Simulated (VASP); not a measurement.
Input of a VASP 6.6.1 run:

The input INCAR:

```
SYSTEM = InGaP2
  ALGO = Normal
  EDIFF = 1E-6
  ENCUT = 500
  GGA = PE
  GGA_COMPAT = .False.
  ISIF = 2
  ISMEAR = -1
  LASPH = .True.
  LCHARG = .True.
  LELF = .True.
  LREAL = .False.
  LVHAR = .True.
  LWAVE = .False.
  NBANDS = 26
  NELM = 120
  PREC = Accurate
  SIGMA = 0.02
```

KPOINTS

```
k-points
0
Gamma
  6 6 4
  0 0 0
```

File POSCAR:

```
InGaP2
1.0
    3.9202392817      0.0000000000      0.0000000000
    0.0000000000      3.9202392817      0.0000000000
    0.0000000000      0.0000000000      5.7125965219
Ga P In
1 2 1
Direct
    0.0000000000      0.0000000000      0.0000000000
    0.0000000000      0.5000000000      0.2281875850
    0.5000000000      0.0000000000      0.7718124150
    0.5000000000      0.5000000000      0.5000000000
```

Potentials or basis: VASP PAW PBE potentials, release 64 (Ga_d, P, In_d).

Run with:

```bash
$ cat potpaw_PBE.64/Ga_d/POTCAR potpaw_PBE.64/P/POTCAR potpaw_PBE.64/In_d/POTCAR > POTCAR
$ mpirun -np 1 vasp_std > vasp.out
```

(1) Predict the pressure.

(2) Predict the largest force.

## Answers

(1) 5.4 GPa.

(2) 0.017 eV/Å.

Caveat: the cell differs from its parent crystal (biaxial xy strain -2.1%); the cell stands under pressure; spin-orbit coupling is left out, which moves the levels of the heavy elements.

The PBE single point behind this (4 atoms in its input) needed 80 s of wall time on one MPI rank of Intel Xeon 8481C. The host was shared with other jobs.
